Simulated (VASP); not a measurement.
# AsP in VASP: a series of runs

AsP is run at these levels: PBE+D3(BJ); tasks: single point.

Everything below comes from runs of VASP 6.6.1. Logs are shortened: lines on timing, memory, paths and dates and some standing lists are left out, and cuts for length are marked.

### Step 1. The cell of the first run

The cell holds a slab with vacuum, 2 atoms: a = 3.424 Å, b = 3.424 Å, c = 20.148 Å, α = 90.00°, β = 90.00°, γ = 120.00°.

### Step 2. Single point, PBE+D3(BJ)

File INCAR:

```
  PREC = Accurate
  ENCUT = 400
  EDIFF = 1E-6
  ISMEAR = 0
  SIGMA = 0.05
  LREAL = False
  LASPH = True
  NELM = 120
  ALGO = Normal
  ISIF = 2
  LWAVE = False
  LCHARG = False
  LDIPOL = True
  IDIPOL = 3
  DIPOL = 0.5 0.5 0.256
  GGA = PE
  IVDW = 12
  NBANDS = 12
  GGA_COMPAT = False
  NELMDL = -8
```

File KPOINTS:

```
Automatic mesh
0
Gamma
  9 9 1
```

File POSCAR:

```
AsP
1.0
    3.4237194857      0.0000000000      0.0000000000
   -1.7118597428      2.9650280500      0.0000000000
    0.0000000000      0.0000000000     20.1478163936
P As
1 1
Direct
    0.3333333333      0.6666666667      0.2890590267
    0.6666666667      0.3333333333      0.2233492659
```

Potentials or basis: VASP PAW PBE potentials, release 64 (P, As).

The run is started by

```
cat potpaw_PBE.64/P/POTCAR potpaw_PBE.64/As/POTCAR > POTCAR
mpirun -np 1 vasp_std > vasp.out
```

OUTCAR:

```text
PREC = Accurate
   ENCUT = 400
   EDIFF = 1E-6
   ISMEAR = 0
   LREAL = False
   LASPH = True
   NELM = 120
   ISIF = 2
   GGA = PE
   IVDW = 12
   NELMDL = -8
 IVDW          = 12

 ion  position               nearest neighbor table
   1  0.333  0.667  0.289-   2 2.38   2 2.38   2 2.38
   2  0.667  0.333  0.223-   1 2.38   1 2.38   1 2.38

  LATTYP: Found a hexagonal cell.
 ALAT       =     3.4237194857
 C/A-ratio  =     5.8847742865

  Lattice vectors:

 A1 = (   3.4237194857,   0.0000000000,   0.0000000000)
 A2 = (  -1.7118597428,   2.9650280500,   0.0000000000)
 A3 = (   0.0000000000,   0.0000000000,  20.1478163936)

Analysis of symmetry for initial positions (statically):
=====================================================================
 Subroutine PRICEL returns:
 Original cell was already a primitive cell.

 Routine SETGRP: Setting up the symmetry group for a
 hexagonal supercell.

 Subroutine GETGRP returns: Found  6 space group operations
 (whereof  6 operations were pure point group operations)
 out of a pool of 24 trial point group operations.

The static configuration has the point symmetry C_3v.

Analysis of symmetry for dynamics (positions and initial velocities):
=====================================================================
 Subroutine PRICEL returns:
 Original cell was already a primitive cell.

 Routine SETGRP: Setting up the symmetry group for a
 hexagonal supercell.

 Subroutine GETGRP returns: Found  6 space group operations
 (whereof  6 operations were pure point group operations)
 out of a pool of 24 trial point group operations.

The dynamic configuration has the point symmetry C_3v.

 Subroutine INISYM returns: Found  6 space group operations
 (whereof  6 operations are pure point group operations),
 and found     1 'primitive' translations

----------------------------------------------------------------------------------------

                                     Primitive cell

  volume of cell :     204.5290

  direct lattice vectors                    reciprocal lattice vectors
     3.423719486  0.000000000  0.000000000     0.292080004  0.168632469  0.000000000
    -1.711859743  2.965028050  0.000000000     0.000000000  0.337264938  0.000000000
     0.000000000  0.000000000 20.147816394     0.000000000  0.000000000  0.049633170

  length of vectors
     3.423719486  3.423719486 20.147816394     0.337264938  0.337264938  0.049633170

  position of ions in fractional coordinates (direct lattice)
     0.333333333  0.666666667  0.289059027
     0.666666667  0.333333333  0.223349266

  ion indices of the primitive-cell ions
   primitive index   ion index
                 1           1
                 2           2

----------------------------------------------------------------------------------------

 KPOINTS: Automatic mesh

Automatic generation of k-mesh.
 Grid dimensions read from file:
 generate k-points for:    9    9    1

 Generating k-lattice:

  Cartesian coordinates                     Fractional coordinates (reciprocal lattice)
     0.032453334  0.018736941  0.000000000     0.111111111  0.000000000  0.000000000
     0.000000000  0.037473882  0.000000000     0.000000000  0.111111111  0.000000000
     0.000000000  0.000000000  0.049633170     0.000000000  0.000000000  1.000000000

  Length of vectors
     0.037473882  0.037473882  0.049633170

  Shift w.r.t. Gamma in fractional coordinates (k-lattice)
     0.000000000  0.000000000  0.000000000

 Subroutine IBZKPT returns following result:
 ===========================================

 Found     12 irreducible k-points:

 Following reciprocal coordinates:
            Coordinates               Weight
  0.000000  0.000000  0.000000      1.000000
  0.111111 -0.000000  0.000000      6.000000
  0.222222 -0.000000  0.000000      6.000000
  0.333333  0.000000  0.000000      6.000000
  0.444444 -0.000000  0.000000      6.000000
  0.111111  0.111111  0.000000      6.000000
  0.222222  0.111111  0.000000     12.000000
  0.333333  0.111111  0.000000     12.000000
  0.444444  0.111111  0.000000      6.000000
  0.222222  0.222222  0.000000      6.000000
  0.333333  0.222222  0.000000     12.000000
  0.333333  0.333333  0.000000      2.000000
   k-points           NKPTS =     12   k-points in BZ     NKDIM =     12   number of bands    NBANDS=     12
   number of dos      NEDOS =    301   number of ions     NIONS =      2
   total plane-waves  NPLWV =  80640
   dimension x,y,z NGX =    24 NGY =   24 NGZ =  140
   dimension x,y,z NGXF=    48 NGYF=   48 NGZF=  280
   ions per type =               1   1
   NGX,Y,Z   is equivalent  to a cutoff of  11.65, 11.65, 11.55 a.u.
   NGXF,Y,Z  is equivalent  to a cutoff of  23.31, 23.31, 23.10 a.u.
 SYSTEM =  unknown system
   PREC   = accura    normal or accurate (medium, high low for compatibility)
   ISTART =      0    job   : 0-new  1-cont  2-samecut
   ICHARG =      2    charge: 1-file 2-atom 10-const
   ISPIN  =      1    spin polarized calculation?
   LNONCOLLINEAR =      F non collinear calculations
   LSORBIT =      F    spin-orbit coupling
   LASPH  =      T    aspherical Exc in radial PAW
   ENCUT  =  400.0 eV  29.40 Ry    5.42 a.u.   5.58  5.58 32.86*2*pi/ulx,y,z
   NELM   =    120;   NELMIN=  2; NELMDL= -8     # of ELM steps
   EDIFF  = 0.1E-05   stopping-criterion for ELM
   LREAL  =      F    real-space projection
   EDIFFG = 0.1E-04   stopping-criterion for IOM
   NSW    =      0    number of steps for IOM
   IBRION =     -1    ionic relax: 0-MD 1-quasi-New 2-CG
   NFREE  =      0    steps in history (QN), initial steepest desc. (CG)
   ISIF   =      2    stress and relaxation
   ISYM   =      2    0-nonsym 1-usesym 2-fastsym
   POTIM  = 0.5000    time-step for ionic-motion
   TEBEG  =    0.0;   TEEND  =   0.0 temperature during run
   PSTRESS=    0.0 pullay stress
   NELECT =      10.0000    total number of electrons
   NUPDOWN=      -1.0000    fix difference up-down
   EMIN   =  10.00;   EMAX   =-10.00  energy-range for DOS
   EFERMI =   0.00;   METHOD = LEGACY
   ISMEAR =     0;   SIGMA  =   0.05  broadening in eV -4-tet -1-fermi 0-gaus
   EFERMI_NEDOS =   21; number of points for ismear=-14 and -15
   IALGO  =     38    algorithm
   IMIX   =      4    mixing-type and parameters
     AMIX     =   0.40;   BMIX     =  1.00
     AMIX_MAG =   1.60;   BMIX_MAG =  1.00
  volume/ion in A,a.u.               =     102.26       690.12
  Fermi-wavevector in a.u.,A,eV,Ry     =   0.598627  1.131242  4.875711  0.358355
  Thomas-Fermi vector in A             =   1.649803
   LORBIT       =      0    0 simple, 1 ext, 2 COOP (PROOUT), +10 PAW based schemes
   GGA     = PE    functional components
   LHFCALC =     F    Hartree Fock is set to
   AEXX    =    0.0000 exact exchange contribution
   IVDW    =    12    specifies the selected vdW correction
   LEPSILON=     F    determine dielectric tensor
   LRPA    =     F    only Hartree local field effects (RPA)
 non-spin polarized calculation
 Gauss-broadening in eV      SIGMA  =   0.05
  energy-cutoff  :      400.00
  volume of cell :      204.53
 maximum number of plane-waves:      3755
 NGX is ok and might be reduce to    24
   NGX = 11   NGY = 11   NGZ = 65

 number of electron      10.0000000 magnetization

 dipolmoment           0.000000      0.000000     -0.000000 electrons x Angstroem

 number of electron       9.9999996 magnetization

 dipolmoment           0.000000      0.000000      0.026608 electrons x Angstroem

 Free energy of the ion-electron system (eV)
  ---------------------------------------------------
  ext. energy  EPLUGINS =         0.00000000
  ---------------------------------------------------
  free energy    TOTEN  =        -9.93408073 eV

  energy without entropy =       -9.93408073  energy(sigma->0) =       -9.93408073

 E-fermi :  -3.3854     XC(G=0):  -2.6335

 val. band max:       -3.6113072531   @ k =   0.0000   0.0000   0.0000
 cond. band min:      -1.8373784796   @ k =   0.3333   0.0000   0.0000
 fundamental gap:      1.7739287736
 Fermi energy:        -3.3853892448

 k-point     1 :       0.0000    0.0000    0.0000
  band No.  band energies     occupation
      1     -17.4699      2.00000
      2     -10.3913      2.00000
      3      -4.1746      2.00000
      4      -3.6113      2.00000
      5      -3.6113      2.00000
      6      -0.7498      0.00000
      7       0.1699      0.00000
      8       0.1699      0.00000
      9       1.3656      0.00000
     10       1.8727      0.00000
     11       2.4410      0.00000
     12       3.0788      0.00000

 k-point     2 :       0.1111   -0.0000    0.0000
  band No.  band energies     occupation
      1     -17.2864      2.00000
      2     -10.3145      2.00000
      3      -5.0009      2.00000
      4      -4.0768      2.00000
      5      -3.9938      2.00000
      6      -0.5485      0.00000
      7       0.5892      0.00000
      8       0.6470      0.00000
      9       1.6454      0.00000
     10       2.0802      0.00000
     11       2.6320      0.00000
     12       3.2929      0.00000

 k-point     3 :       0.2222   -0.0000    0.0000
  band No.  band energies     occupation
      1     -16.7444      2.00000
      2     -10.2777      2.00000
      3      -6.8478      2.00000
      4      -4.7036      2.00000
      5      -3.9078      2.00000
      6      -1.4400      0.00000
      7       1.1912      0.00000
      8       1.3000      0.00000
      9       2.1513      0.00000
     10       2.7121      0.00000
     11       3.2498      0.00000
     12       3.8721      0.00000

 k-point     4 :       0.3333    0.0000    0.0000
  band No.  band energies     occupation
      1     -15.8840      2.00000
      2     -11.0146      2.00000
      3      -7.5190      2.00000
      4      -5.2965      2.00000
      5      -4.1871      2.00000
      6      -1.8374      0.00000
      7       0.4149      0.00000
      8       1.3684      0.00000
      9       3.0360      0.00000
     10       3.4415      0.00000
     11       3.9595      0.00000
     12       4.6879      0.00000

 k-point     5 :       0.4444   -0.0000    0.0000
  band No.  band energies     occupation
      1     -14.9027      2.00000
      2     -12.2839      2.00000
      3      -7.1129      2.00000
      4      -5.6167      2.00000
      5      -4.9635      2.00000
      6      -1.6193      0.00000
      7      -0.2273      0.00000
      8       1.3310      0.00000
      9       2.8422      0.00000
     10       4.5501      0.00000
     11       5.2283      0.00000
     12       5.7201      0.00000

 k-point     6 :       0.1111    0.1111    0.0000
  band No.  band energies     occupation
      1     -16.9232      2.00000
      2     -10.2452      2.00000
      3      -6.2827      2.00000
      4      -4.8734      2.00000
      5      -3.9315      2.00000
      6      -0.4272      0.00000
      7       0.2707      0.00000
      8       1.5868      0.00000
      9       2.1645      0.00000
     10       2.4550      0.00000
     11       2.9642      0.00000
     12       3.7058      0.00000

 k-point     7 :       0.2222    0.1111    0.0000
  band No.  band energies     occupation
      1     -16.2170      2.00000
      2     -10.5679      2.00000
      3      -7.2992      2.00000
      4      -5.8477      2.00000
      5      -3.9097      2.00000
      6      -0.9603      0.00000
      7       0.6705      0.00000
      8       1.3255      0.00000
      9       2.7022      0.00000
     10       3.2311      0.00000
     11       3.6580      0.00000
     12       4.3502      0.00000

 k-point     8 :       0.3333    0.1111    0.0000
  band No.  band energies     occupation
      1     -15.2473      2.00000
      2     -11.7077      2.00000
      3      -7.3192      2.00000
      4      -6.2868      2.00000
      5      -4.4827      2.00000
      6      -1.0049      0.00000
      7       0.2234      0.00000
      8       0.9445      0.00000
      9       3.3492      0.00000
     10       4.0009      0.00000
     11       4.6722      0.00000
     12       5.2876      0.00000

 k-point     9 :       0.4444    0.1111    0.0000
  band No.  band energies     occupation
      1     -14.5362      2.00000
      2     -12.5791      2.00000
      3      -7.2082      2.00000
      4      -6.1097      2.00000
      5      -5.1167      2.00000
      6      -0.5959      0.00000
      7      -0.4047      0.00000
      8       1.0209      0.00000
      9       2.9321      0.00000
     10       5.4785      0.00000
     11       5.6323      0.00000
     12       6.0634      0.00000

 k-point    10 :       0.2222    0.2222    0.0000
  band No.  band energies     occupation
      1     -15.3786      2.00000
      2     -11.3787      2.00000
      3      -7.2378      2.00000
      4      -7.0112      2.00000
      5      -4.2140      2.00000
      6      -0.4496      0.00000
      7      -0.1390      0.00000
      8       1.8856      0.00000
      9       3.4884      0.00000
     10       3.8636      0.00000
     11       4.4649      0.00000
     12       5.0245      0.00000

 k-point    11 :       0.3333    0.2222    0.0000
  band No.  band energies     occupation
      1     -14.3893      2.00000
      2     -12.4611      2.00000
      3      -7.9713      2.00000
      4      -6.2779      2.00000
      5      -4.9215      2.00000
      6      -1.1043      0.00000
      7       0.6278      0.00000
      8       1.5015      0.00000
      9       3.8666      0.00000
     10       5.1077      0.00000
     11       5.3967      0.00000
     12       5.8387      0.00000

 k-point    12 :       0.3333    0.3333    0.0000
  band No.  band energies     occupation
      1     -13.6663      2.00000
      2     -13.0969      2.00000
      3      -8.4759      2.00000
      4      -5.5518      2.00000
      5      -5.5219      2.00000
      6      -1.5708      0.00000
      7       1.3571      0.00000
      8       1.4792      0.00000
      9       4.6828      0.00000
     10       5.5070      0.00000
     11       6.1141      0.00000
     12       6.1792      0.00000

------------------------ aborting loop because EDIFF is reached ----------------------------------------

 vacuum level on the upper side and lower side of the slab       (xc-potential included)         0.014        -0.464

 Edisp (eV)   -0.42299

 E8    (eV) :    -0.1825

  FORCE on cell =-STRESS in cart. coord.  units (eV):
  Direction    XX          YY          ZZ          XY          YZ          ZX
  --------------------------------------------------------------------------------------
  -------------------------------------------------------------------------------------
  Total       0.02811     0.02811     0.03478     0.00000     0.00000    -0.00000
  in kB       0.22019     0.22019     0.27243     0.00000     0.00000    -0.00000
  external pressure =        0.24 kB  Pullay stress =        0.00 kB

 VOLUME and BASIS-vectors are now :
 -----------------------------------------------------------------------------
  energy-cutoff  :      400.00
  volume of cell :      204.53
      direct lattice vectors                 reciprocal lattice vectors
     3.423719486  0.000000000  0.000000000     0.292080004  0.168632469  0.000000000
    -1.711859743  2.965028050  0.000000000     0.000000000  0.337264938  0.000000000
     0.000000000  0.000000000 20.147816394     0.000000000  0.000000000  0.049633170

 POSITION                                       TOTAL-FORCE (eV/Angst)
 -----------------------------------------------------------------------------------
     -0.00000      1.97669      5.82391        -0.000000     -0.000000      0.031088
      1.71186      0.98834      4.50000         0.000000      0.000000     -0.031088
 -----------------------------------------------------------------------------------
    total drift:                                0.000000     -0.000000     -0.000051

  FREE ENERGIE OF THE ION-ELECTRON SYSTEM (eV)
  ---------------------------------------------------
  free  energy   TOTEN  =       -10.3570730730 eV

  energy  without entropy=      -10.3570730730  energy(sigma->0) =      -10.35707307

 vacuum level on the upper side and lower side of the slab         2.136         1.659
```

Wall time 40 s (1 thread of Intel Xeon 8259CL, shared host); peak memory 0.27 GiB.

What came out:

```yaml
Free_energy: -10.3571 eV
Largest_force: 0.031 eV/Å
Band_gap_on_the_k_mesh: 1.77 eV (least direct gap 2.35 eV)
Dispersion_energy_per_atom: -0.211 eV
```

Forces on the atoms (eV/Å):
```
P    0.000  0.000  0.031
As   0.000  0.000 -0.031
```

### Step 3. Single point, PBE+D3(BJ)

This run uses another cell than the first one.

File INCAR:

```
SYSTEM = AsP
ALGO = Normal
DIPOL = 0.5 0.5 0.500
EDIFF = 1E-6
ENCUT = 400
GGA = PE
GGA_COMPAT = .FALSE.
IDIPOL = 3
ISIF = 2
ISMEAR = 0
IVDW = 12
LASPH = .TRUE.
LCHARG = .TRUE.
LDIPOL = .TRUE.
LELF = .TRUE.
LREAL = .FALSE.
LVACPOTAV = .TRUE.
LVHAR = .TRUE.
LWAVE = .FALSE.
NBANDS = 12
NELM = 120
NELMDL = -8
PREC = Accurate
SIGMA = 0.1
```

File KPOINTS:

```
k-points
0
G
  9 9 1
  0 0 0
```

File POSCAR:

```
AsP
1.0
    3.4237194857      0.0000000000      0.0000000000
   -1.7118597428      2.9650280500      0.0000000000
    0.0000000000      0.0000000000     28.0000000000
P As
1 1
Direct
    0.3333333333      0.6666666667      0.5236412178
    0.6666666667      0.3333333333      0.4763587822
```

Potentials or basis: VASP PAW PBE potentials, release 64 (P, As).

The run is started by

```
cat potpaw_PBE.64/P/POTCAR potpaw_PBE.64/As/POTCAR > POTCAR
mpirun -np 1 vasp_std > vasp.out
```

Wall time 69 s (1 thread of Intel Xeon 8259CL, shared host); peak memory 0.32 GiB.

Results (log left out):

```
Free energy                : -10.3568 eV
Largest force              : 0.031 eV/Å
Band gap on the k mesh     : 1.77 eV (least direct gap 2.35 eV)
Dispersion energy per atom : -0.211 eV
```

Forces on the atoms (eV/Å):
```
P    0.000  0.000  0.031
As   0.000  0.000 -0.031
```

Levels at points of the mesh, in eV from the valence-band top:
```csv
k point,band 2,band 3,band 4,band 5,band 6,band 7,band 8,band 9
"(0.00, 0.00, 0.00)",-6.78,-0.56,0.00,0.00,2.86,3.78,3.78,4.97
```
